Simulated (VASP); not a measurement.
## Na: single point with LDA

Crystal: Na.

```
CELL_PARAMETERS angstrom
3.62439 0.00000 0.00000
-1.81220 3.13881 0.00000
0.00000 0.00000 5.87151
ATOMIC_POSITIONS crystal
Na 0.33333 0.66667 0.25000
Na 0.66667 0.33333 0.75000
```

This isn't the form of Na at room conditions, which is bcc.

| Item | Value |
| --- | --- |
| Program | VASP 6.6.1 |
| Task | single point |
| Functional | LDA |
| Potentials or basis | VASP PAW LDA potentials, release 64 (Na_pv) |
| Cutoff | 520 eV |
| k mesh | 12 × 12 × 7 |
| Occupations | fermi-dirac, width 0.05 eV |
| Spin | no spin polarisation |

```yaml
Pressure: 0.0 GPa
Band_gap_on_the_k_mesh: zero (bands 7 and 8 overlap by 4.14 eV)
```

Levels at points of the mesh, in eV from the Fermi level:
```tsv
k point	band 3	band 4	band 5	band 6	band 7	band 8	band 9	band 10	band 11	band 12
(0.00, 0.00, 0.00)	-24.87	-24.87	-24.87	-24.87	-3.51	0.62	1.07	10.46	10.46	10.89
(0.50, 0.00, 0.00)	-24.90	-24.88	-24.88	-24.87	0.23	0.36	4.08	4.13	4.68	4.88
```

It took 72 s on 1 thread of Oxide Virtual Turin-like Processor, on a shared host, peak memory 0.14 GiB.
